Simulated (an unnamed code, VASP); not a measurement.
Ru: VASP beside the unnamed code

Contents of POSCAR:

```
Ru
1.0
    2.7059477279      0.0000000000      0.0000000000
   -1.3529738639      2.3434194737      0.0000000000
    0.0000000000      0.0000000000      4.2579056513
Ru
2
Direct
    0.3333333333      0.6666666667      0.2500000000
    0.6666666667      0.3333333333      0.7500000000
```

Contents of INCAR.step1:

```
SYSTEM = Ru
ALGO = Normal ; EDIFF = 1E-5
ENCUT = 620 ; GGA = PE
GGA_COMPAT = .FALSE. ; ISMEAR = -1
LASPH = .TRUE. ; LCHARG = .FALSE.
LREAL = .FALSE. ; LWAVE = .TRUE.
NBANDS = 23 ; NELM = 120
PREC = Accurate ; SIGMA = 0.03
```

The input INCAR.step2:

```
SYSTEM = Ru
ALGO = Normal ; EDIFF = 1E-6
ENCUT = 620 ; GGA_COMPAT = .FALSE.
ISIF = 2 ; ISMEAR = -1
ISTART = 1 ; LASPH = .TRUE.
LCHARG = .FALSE. ; LMIXTAU = .TRUE.
LREAL = .FALSE. ; LWAVE = .FALSE.
METAGGA = R2SCAN ; NBANDS = 23
NELM = 120 ; PREC = Accurate
SIGMA = 0.03
```

KPOINTS

```
k-points
0
G
  13 13 8
  0 0 0
```

Input for the unnamed code:

```yaml
crystal:
  lattice:
    - [2.7059477279, 0.0, 0.0]
    - [-1.3529738639, 2.3434194737, 0.0]
    - [0.0, 0.0, 4.2579056513]
  atoms:
    - { symbol: Ru, position: [0.3333333333, 0.6666666667, 0.25] }
    - { symbol: Ru, position: [0.6666666667, 0.3333333333, 0.75] }
hamiltonian:
  xc: r2scan
  pseudopotentials:
    kind: paw
    paw:
      Ru: "pseudopotentials/Ru.paw"
basis:
  ecutwfc: 500
  fft_grid_basis: typed
kpoints:
  mp_grid: { grid: [13, 13, 8], shift: [0, 0, 0] }
magnetization:
  spin_polarized: false
scf:
  occupations: { method: fermi_dirac, width: 0.03 }
  lower_state_search: "off"
output:
  stress: true
```

Alike in both runs: task single point; functional r2SCAN; k mesh 13 × 13 × 8; occupations fermi-dirac, width 0.03 eV; no spin polarisation.

|  | VASP | unnamed code |
| --- | --- | --- |
| version | VASP 6.6.1 | unnamed code |
| potentials or method | VASP PAW PBE potentials, release 64 (Ru_sv) | plane waves (500 eV) with PAW, scalar-relativistic |
| plane-wave cutoff (eV) | 620 | 500 |
| valence electrons in the cell | 32 | 32 |

```csv
,VASP,unnamed code,unnamed code less VASP
pressure (GPa),-0.1,-0.2,-0.13
"traceless stress, the component that is largest in VASP (GPa)",-0.28,-0.29,-0.014
```

VASP's potentials were made for PBE, not for r2SCAN. With one functional, cell and mesh, what is left measures potentials, basis and numerics.

Cost of the runs:

|  | VASP | unnamed code |
| --- | --- | --- |
| wall time | not given | 1.5 s |
| run on | 1 core | 2 threads |
| processor | Intel Xeon Platinum 8259CL (Skylake/Cascade Lake) | Intel Xeon 6975P-C (Granite Rapids) |
| launch command | `mpirun -np 1 vasp_std > vasp.out` | `dft run input.yaml --threads 2 --pin off --max-ram 5120MiB --backend cpu --events-out ev --progress --plain --runs-dir out` |

Each time is that of a single run on a shared host, so it is rough. A run may also have computed things that aren't shown. The unnamed code was a development build.
